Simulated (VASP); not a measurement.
Set up this calculation in VASP 6.6.1, as the native input.

| Quantity | Value |
| --- | --- |
| Task | single point |
| Functional | PBEsol |
| Potentials or basis | VASP PAW PBE potentials, release 64 (W_sv, N) |
| Cutoff | 520 eV |
| k mesh | 12 × 12 × 1 |
| Occupations | gaussian, width 0.1 eV |
| Spin | collinear spin, ferromagnetic start |
| Starting moments | [0.0, 0.0, 0.0, 3.0] μB |
| Dipole correction | yes |
| Further INCAR settings | ALGO = Normal; EDIFF = 1e-06; NBANDS = 36; NELMDL = -8 |

The structure of W3N lies in POSCAR:

```
W3N
1.0
    2.8270069230      0.0000000000      0.0000000000
   -1.4135034615      2.4482598120      0.0000000000
    0.0000000000      0.0000000000     21.6494001869
W N
3 1
Direct
    0.6666666667      0.3333333333      0.1847626246
    0.3333333333      0.6666666667      0.2921453723
    0.0000000000      0.0000000000      0.3995214700
    0.6666666667     -0.6666666667      0.5884412537
```

The input as run:

INCAR

```
SYSTEM = W3N
ALGO = Normal ; DIPOL = 0.5 0.5 0.366
EDIFF = 1E-6 ; ENCUT = 520
GGA = PS ; GGA_COMPAT = .FALSE.
IDIPOL = 3 ; ISIF = 2
ISMEAR = 0 ; ISPIN = 2
LASPH = .TRUE. ; LCHARG = .FALSE.
LDIPOL = .TRUE. ; LMAXMIX = 4
LORBIT = 11 ; LREAL = .FALSE.
LWAVE = .FALSE. ; MAGMOM = 0 0 0 3
NBANDS = 36 ; NELM = 200
NELMDL = -8 ; PREC = Accurate
SIGMA = 0.1
```

KPOINTS

```
k-points
0
G
  12 12 1
  0 0 0
```

Potentials or basis: VASP PAW PBE potentials, release 64 (W_sv, N).

Launch:

```sh
$ cat potpaw_PBE.64/W_sv/POTCAR potpaw_PBE.64/N/POTCAR > POTCAR
$ mpirun -np 1 vasp_std > vasp.out
```

It gave:

The largest force is 0.112 eV/Å and the net moment is 2.96 μB per cell. The site moments are W +0.02, +0.00, -0.01; N +1.95 μB and the valence electrons inside the program's atomic spheres are W 11.95, 12.06 (each value once); N 3.29.

Caveat: the PAW data sets were made with another functional, which shifts forces and pressure a little.

Wall time 15 min on 1 thread of Oxide Virtual Turin-like Processor, on a shared host, peak memory 0.41 GiB.
